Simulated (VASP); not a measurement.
A run of VASP 6.6.1:

The input INCAR:

```
SYSTEM = MgS
PREC     = Accurate       ! precision mode
ENCUT    = 600            ! plane-wave cutoff, eV
EDIFF    = 1E-6           ! SCF threshold, eV
ISMEAR   = 0              ! smearing method
SIGMA    = 0.02           ! smearing width, eV
LREAL    = .FALSE.        ! projectors in reciprocal space
LASPH    = .TRUE.         ! aspherical terms in the spheres
NELM     = 120            ! most SCF steps
ALGO     = Normal         ! electronic algorithm
ISIF     = 2              ! what is computed and relaxed
LWAVE    = .FALSE.        ! write WAVECAR
LCHARG   = .FALSE.        ! write CHGCAR
GGA      = CA             ! functional
NBANDS   = 16             ! bands
GGA_COMPAT= .FALSE.
```

Contents of KPOINTS:

```
Automatic mesh
0
G
  6 4 6
  0 0 0
```

The input POSCAR:

```
MgS
1.0
    3.9416706106      0.0000000000      0.0000000000
    0.0000000000      5.5743640360      0.0000000000
    0.0000000000      0.0000000000      3.9689371725
Mg S
2 2
Direct
    0.0000000000      0.0006962006      0.0000000000
    0.5000000000      0.5006962006      0.5000000000
    0.0000000000      0.2493037994      0.5000000000
    0.5000000000      0.7493037994      0.0000000000
```

Potentials or basis: VASP PAW LDA potentials, release 64 (Mg, S).

Command:

```sh
$ cat potpaw_LDA.64/Mg/POTCAR potpaw_LDA.64/S/POTCAR > POTCAR
$ mpirun -np 1 vasp_std > vasp.out
```

Hardware: 1 thread of Intel Xeon 8481C, with other jobs on the host.

Q: How long does it take, and how much memory?

A: Run time: 33 s on 1 thread of Intel Xeon 8481C, with other jobs on the host, peak memory 0.23 GiB. Counts: scf iterations 12, k points 48.
